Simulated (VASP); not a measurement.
# SrTiO3 (Pm-3m) in VASP: vibrations by perturbation theory with PBE

Aim: the vibrations by perturbation theory of SrTiO3 with PBE.

Program: VASP 6.6.1. These are calculated values, not measurements. Logs are shortened: lines on timing, memory, paths and dates and some standing lists are left out, and cuts for length are marked.

## 1. The cell of the first run

It takes space group Pm-3m (No. 221, cubic). Conventional cell: a = 3.947 Å, b = 3.947 Å, c = 3.947 Å, α = 90.00°, β = 90.00°, γ = 90.00°. Sr (site symmetry m-3m) has 12 O at 2.79 Å and 8 Ti at 3.42 Å within 3.7 Å. Within 2.6 Å of Ti (site symmetry m-3m) lie 6 O at 1.97 Å. O (site symmetry 4/mmm) has 2 Ti at 1.97 Å within 2.6 Å.

## 2. Vibrations by perturbation theory, PBE

Input file INCAR:

```
SYSTEM = SrTiO3
PREC     = Accurate       ! precision mode
ENCUT    = 520            ! plane-wave cutoff, eV
EDIFF    = 1E-8           ! SCF threshold, eV
ISMEAR   = 0              ! smearing method
SIGMA    = 0.01           ! smearing width, eV
LREAL    = .False.        ! projectors in reciprocal space
LASPH    = .True.         ! aspherical terms in the spheres
NELM     = 100            ! most SCF steps
ALGO     = Normal         ! electronic algorithm
ISIF     = 2              ! what is computed and relaxed
LWAVE    = .False.        ! write WAVECAR
LCHARG   = .False.        ! write CHGCAR
GGA      = PE             ! functional
NBANDS   = 28             ! bands
IBRION   = 8              ! ionic algorithm
NSW      = 1              ! ionic steps
LEPSILON = .True.         ! dielectric tensor by DFPT
```

Input file KPOINTS:

```
regular mesh
0
Gamma
  4 4 4
  0 0 0
```

Input file POSCAR:

```
SrTiO3
1.0
    3.9471414569      0.0000000000      0.0000000000
    0.0000000000      3.9471414569      0.0000000000
    0.0000000000      0.0000000000      3.9471414569
Sr Ti O
1 1 3
Direct
    0.0000000000      0.0000000000      0.0000000000
    0.5000000000      0.5000000000      0.5000000000
    0.5000000000      0.0000000000      0.5000000000
    0.5000000000      0.5000000000      0.0000000000
    0.0000000000      0.5000000000      0.5000000000
```

Potentials or basis: VASP PAW PBE potentials, release 64 (Sr_sv, Ti_sv, O).

Launch:

```console
> cat potpaw_PBE.64/Sr_sv/POTCAR potpaw_PBE.64/Ti_sv/POTCAR potpaw_PBE.64/O/POTCAR > POTCAR
> mpirun -np 1 vasp_std > vasp.out
```

OUTCAR:

```text
SYSTEM = SrTiO3
   PREC = Accurate
   ENCUT = 520
   EDIFF = 1E-8
   ISMEAR = 0
   LREAL = .False.
   LASPH = .True.
   NELM = 100
   ISIF = 2
   GGA = PE
   IBRION = 8
   NSW = 1
   LEPSILON = .True.

 ion  position               nearest neighbor table
   1  0.000  0.000  0.000-   3 2.79   4 2.79   5 2.79   3 2.79   5 2.79   4 2.79   5 2.79   5 2.79
                             3 2.79   4 2.79   3 2.79   4 2.79   2 3.42   2 3.42   2 3.42   2 3.42
   2  0.500  0.500  0.500-   3 1.97   4 1.97   5 1.97   4 1.97   3 1.97   5 1.97   1 3.42   1 3.42
                             1 3.42   1 3.42   1 3.42   1 3.42   1 3.42   1 3.42
   3  0.500  0.000  0.500-   2 1.97   2 1.97   1 2.79   1 2.79   1 2.79   1 2.79
   4  0.500  0.500  0.000-   2 1.97   2 1.97   1 2.79   1 2.79   1 2.79   1 2.79
   5  0.000  0.500  0.500-   2 1.97   2 1.97   1 2.79   1 2.79   1 2.79   1 2.79

  LATTYP: Found a simple cubic cell.
 ALAT       =     3.9471414569

  Lattice vectors:

 A1 = (   3.9471414569,   0.0000000000,   0.0000000000)
 A2 = (   0.0000000000,   3.9471414569,   0.0000000000)
 A3 = (   0.0000000000,   0.0000000000,   3.9471414569)

Analysis of symmetry for initial positions (statically):
=====================================================================
 Subroutine PRICEL returns:
 Original cell was already a primitive cell.

 Routine SETGRP: Setting up the symmetry group for a
 simple cubic supercell.

 Subroutine GETGRP returns: Found 48 space group operations
 (whereof 48 operations were pure point group operations)
 out of a pool of 48 trial point group operations.

The static configuration has the point symmetry O_h .

Analysis of symmetry for dynamics (positions and initial velocities):
=====================================================================
 Subroutine PRICEL returns:
 Original cell was already a primitive cell.

 Routine SETGRP: Setting up the symmetry group for a
 simple cubic supercell.

 Subroutine GETGRP returns: Found 48 space group operations
 (whereof 48 operations were pure point group operations)
 out of a pool of 48 trial point group operations.

The dynamic configuration has the point symmetry O_h .

 Subroutine INISYM returns: Found 48 space group operations
 (whereof 48 operations are pure point group operations),
 and found     1 'primitive' translations

----------------------------------------------------------------------------------------

                                     Primitive cell

  volume of cell :      61.4962

  direct lattice vectors                    reciprocal lattice vectors
     3.947141457  0.000000000  0.000000000     0.253347900  0.000000000  0.000000000
     0.000000000  3.947141457  0.000000000     0.000000000  0.253347900  0.000000000
     0.000000000  0.000000000  3.947141457     0.000000000  0.000000000  0.253347900

  length of vectors
     3.947141457  3.947141457  3.947141457     0.253347900  0.253347900  0.253347900

  position of ions in fractional coordinates (direct lattice)
     0.000000000  0.000000000  0.000000000
     0.500000000  0.500000000  0.500000000
     0.500000000  0.000000000  0.500000000
     0.500000000  0.500000000  0.000000000
     0.000000000  0.500000000  0.500000000

  ion indices of the primitive-cell ions
   primitive index   ion index
                 1           1
                 2           2
                 3           3
                 4           4
                 5           5

----------------------------------------------------------------------------------------

 KPOINTS: regular mesh

Automatic generation of k-mesh.
[... 479 lines left out ...]

[... ionic steps 4 to 9 ...]

--------------------------------------- Ionic step       10  -------------------------------------------

------------------------ aborting loop because EDIFF is reached ----------------------------------------

--------------------------------------- Ionic step       11  -------------------------------------------

 Free energy of the ion-electron system (eV)
  ---------------------------------------------------
  ---------------------------------------------------
  free energy    TOTEN  =        -0.37676930 eV

  energy without entropy =       -0.37676930

------------------------ aborting loop because EDIFF is reached ----------------------------------------

 INTERNAL STRAIN TENSOR  FOR ION    3  DIRECTION 2   (eV/Angst):
 -----------------------------------------------------------------------------
    -0.01311  0.00000 -0.00000
     0.00000  0.01943 -0.00000
    -0.00000 -0.00000 -0.01311

 MACROSCOPIC STATIC DIELECTRIC TENSOR (including local field effects in DFT)
 ------------------------------------------------------
           6.926216    -0.000000     0.000000
          -0.000000     6.926216     0.000000
          -0.000000    -0.000000     6.926216
 ------------------------------------------------------

 PIEZOELECTRIC TENSOR (including local field effects)  for field in x, y, z        (e  Angst)
          XX          YY          ZZ          XY          YZ          ZX
  --------------------------------------------------------------------------------
  x     0.00000     0.00000     0.00000     0.00000     0.00000     0.00000
  y     0.00000     0.00000     0.00000     0.00000     0.00000     0.00000
  z     0.00000     0.00000     0.00000     0.00000     0.00000     0.00000

 PIEZOELECTRIC TENSOR (including local field effects)  for field in x, y, z        (C/m^2)
          XX          YY          ZZ          XY          YZ          ZX
  --------------------------------------------------------------------------------
  x     0.00000     0.00000     0.00000     0.00000     0.00000     0.00000
  y     0.00000     0.00000     0.00000     0.00000     0.00000     0.00000
  z     0.00000     0.00000     0.00000     0.00000     0.00000     0.00000

 BORN EFFECTIVE CHARGES (including local field effects) (in |e|, cummulative output)
 ---------------------------------------------------------------------------------
 ion    1
    1     2.58645    -0.00000    -0.00000
    2     0.00000     2.58645    -0.00000
    3    -0.00000    -0.00000     2.58645
 ion    2
    1     7.91649    -0.00000     0.00000
    2     0.00000     7.91649     0.00000
    3     0.00000     0.00000     7.91649
 ion    3
    1    -2.10400    -0.00000    -0.00000
    2    -0.00000    -6.29493     0.00000
    3     0.00000    -0.00000    -2.10400
 ion    4
    1    -2.10400     0.00000     0.00000
    2    -0.00000    -2.10400     0.00000
    3    -0.00000     0.00000    -6.29493
 ion    5
    1    -6.29493    -0.00000     0.00000
    2    -0.00000    -2.10400    -0.00000
    3     0.00000     0.00000    -2.10400

 INTERNAL STRAIN TENSOR FOR ION    5 for displacements in x,y,z  (eV/Angst):
          X           Y           Z          XY          YZ          ZX
  --------------------------------------------------------------------------------
  x     0.00000     0.00000     0.00000     0.00000     0.00000     0.00000
  y     0.00000     0.00000     0.00000     0.00000     0.00000     0.00000
  z     0.00000     0.00000     0.00000     0.00000     0.00000     0.00000

 SECOND DERIVATIVES (NOT SYMMETRIZED)
 ------------------------------------
               1X          1Y          1Z          2X          2Y          2Z          3X          3Y          3Z          4X          4Y          4Z          5X          5Y          5Z
  1X    -3.223507    0.000000   -0.000000    2.829981   -0.000000    0.000000   -0.358779    0.000000    0.000000   -0.358779   -0.000000   -0.000000    1.111084    0.000000    0.000000
  1Y     0.000000   -3.223507    0.000000    0.000000    2.829981    0.000000    0.000000    1.111084    0.000000    0.000000   -0.358779    0.000000    0.000000   -0.358779    0.000000
  1Z    -0.000000   -0.000000   -3.223507    0.000000    0.000000    2.829981    0.000000   -0.000000   -0.358779    0.000000    0.000000    1.111084   -0.000000    0.000000   -0.358779
  2X     2.832744   -0.000000    0.000000    0.996976    0.000000   -0.000000   -0.397531   -0.000000   -0.000000   -0.397531   -0.000000    0.000000   -3.034658    0.000000   -0.000000
  2Y    -0.000000    2.832744   -0.000000    0.000000    0.996976    0.000000    0.000000   -3.034658    0.000000   -0.000000   -0.397531   -0.000000   -0.000000   -0.397531    0.000000
  2Z     0.000000    0.000000    2.832744    0.000000    0.000000    0.996976    0.000000    0.000000   -0.397531    0.000000    0.000000   -3.034658    0.000000    0.000000   -0.397531
  3X    -0.362904    0.000000    0.000000   -0.418434    0.000000    0.000000   -3.713651    0.000000    0.000000   -0.936780    0.000000    0.000000    5.431770    0.000000    0.000000
  3Y    -0.000000    1.101409    0.000000   -0.000000   -3.006159    0.000000   -0.000000   -8.957847    0.000000   -0.000000    5.431298    0.000000   -0.000000    5.431298   -0.000000
  3Z     0.000000    0.000000   -0.362904    0.000000    0.000000   -0.418434    0.000000    0.000000   -3.713651    0.000000    0.000000    5.431770    0.000000    0.000000   -0.936780
  4X    -0.362904    0.000000    0.000000   -0.418434    0.000000    0.000000   -0.936780    0.000000    0.000000   -3.713651    0.000000    0.000000    5.431770    0.000000    0.000000
  4Y     0.000000   -0.362904    0.000000    0.000000   -0.418434    0.000000    0.000000    5.431770    0.000000    0.000000   -3.713651    0.000000    0.000000   -0.936780    0.000000
  4Z     0.000000    0.000000    1.101409   -0.000000    0.000000   -3.006159   -0.000000    0.000000    5.431298    0.000000   -0.000000   -8.957847    0.000000   -0.000000    5.431298
  5X     1.101409   -0.000000    0.000000   -3.006159   -0.000000    0.000000    5.431298   -0.000000   -0.000000    5.431298   -0.000000    0.000000   -8.957847   -0.000000    0.000000
  5Y     0.000000   -0.362904    0.000000    0.000000   -0.418434    0.000000    0.000000    5.431770    0.000000    0.000000   -0.936780    0.000000    0.000000   -3.713651    0.000000
  5Z     0.000000    0.000000   -0.362904    0.000000    0.000000   -0.418434    0.000000    0.000000   -0.936780    0.000000    0.000000    5.431770    0.000000    0.000000   -3.713651

 Eigenvectors and eigenvalues of the dynamical matrix
 ----------------------------------------------------

   1 f  =   15.085135 THz    94.782697 2PiTHz  503.185932 cm-1    62.387076 meV
             X         Y         Z           dx          dy          dz
      0.000000  0.000000  0.000000     0.037999   -0.010280   -0.000000
      1.973571  1.973571  1.973571    -0.077425    0.020946   -0.000000
      1.973571  0.000000  1.973571     0.406992    0.208340   -0.000000
      1.973571  1.973571  0.000000     0.406992   -0.110103    0.000000
      0.000000  1.973571  1.973571    -0.770118   -0.110103   -0.000000
[... 105 lines left out ...]
  15 f/i=    5.803692 THz    36.465673 2PiTHz  193.590333 cm-1    24.002131 meV
             X         Y         Z           dx          dy          dz
      0.000000  0.000000  0.000000    -0.001331   -0.000239    0.116121
      1.973571  1.973571  1.973571    -0.007071   -0.001270    0.616999
      1.973571  0.000000  1.973571     0.004825    0.001032   -0.420974
      1.973571  1.973571  0.000000     0.004825    0.000867   -0.501254
      0.000000  1.973571  1.973571     0.005745    0.000867   -0.420974

--------------------------------------------------------------------------------------------------------

 MACROSCOPIC STATIC DIELECTRIC TENSOR IONIC CONTRIBUTION
 ------------------------------------------------------
           1.426600     0.000000    -0.000000
           0.000000     1.426600    -0.000000
          -0.000000    -0.000000     1.426600
 ------------------------------------------------------

 ELASTIC MODULI CONTR FROM IONIC RELAXATION (kBar)
 Direction    XX          YY          ZZ          XY          YZ          ZX
 --------------------------------------------------------------------------------
 XX           0.0000      0.0000      0.0000      0.0000      0.0000      0.0000
 YY           0.0000      0.0000      0.0000      0.0000      0.0000      0.0000
 ZZ           0.0000      0.0000      0.0000      0.0000      0.0000      0.0000
 XY           0.0000      0.0000      0.0000      0.0000      0.0000      0.0000
 YZ           0.0000      0.0000      0.0000      0.0000      0.0000      0.0000
 ZX           0.0000      0.0000      0.0000      0.0000      0.0000      0.0000
 --------------------------------------------------------------------------------

 PIEZOELECTRIC TENSOR IONIC CONTR  for field in x, y, z        (C/m^2)
          XX          YY          ZZ          XY          YZ          ZX
  --------------------------------------------------------------------------------
  x     0.00000     0.00000     0.00000     0.00000     0.00000     0.00000
  y     0.00000     0.00000     0.00000     0.00000     0.00000     0.00000
  z     0.00000     0.00000     0.00000     0.00000     0.00000     0.00000
```

It took 36 min on 1 thread of Intel Xeon 8259CL, shared host; peak memory 0.3 GiB.

What came out:

```yaml
Electronic_dielectric_tensor_diagonal: 6.93
Born_charges_mean_of_the_diagonal: Sr +2.59; Ti +7.92; O -3.50 e
Highest_phonon_frequency_at_Γ_LO-TO_splitting_left_out: 503 cm⁻¹
Most_unstable_mode: 194i cm⁻¹
```

Phonon frequencies in cm⁻¹ (negative: imaginary):
| q point | frequencies |
| --- | --- |
| (0.000, 0.000, 0.000) | -194 -194 -194 0 0 0 141 141 141 217 217 217 503 503 503 |

Electronic dielectric tensor:
```
6.93 0.00 0.00
0.00 6.93 0.00
0.00 0.00 6.93
```

Born effective charge tensors (e):
atom 1, Sr
```
2.59 0.00 0.00
0.00 2.59 0.00
0.00 0.00 2.59
```
atom 2, Ti
```
7.92 0.00 0.00
0.00 7.92 0.00
0.00 0.00 7.92
```
atom 3, O
```
-2.10  0.00  0.00
 0.00 -6.29  0.00
 0.00  0.00 -2.10
```
atom 4, O
```
-2.10  0.00  0.00
 0.00 -2.10  0.00
 0.00  0.00 -6.29
```
atom 5, O
```
-6.29  0.00  0.00
 0.00 -2.10  0.00
 0.00  0.00 -2.10
```

Caveat: the k points lie up to 0.40 Å⁻¹ apart; some modes are imaginary.
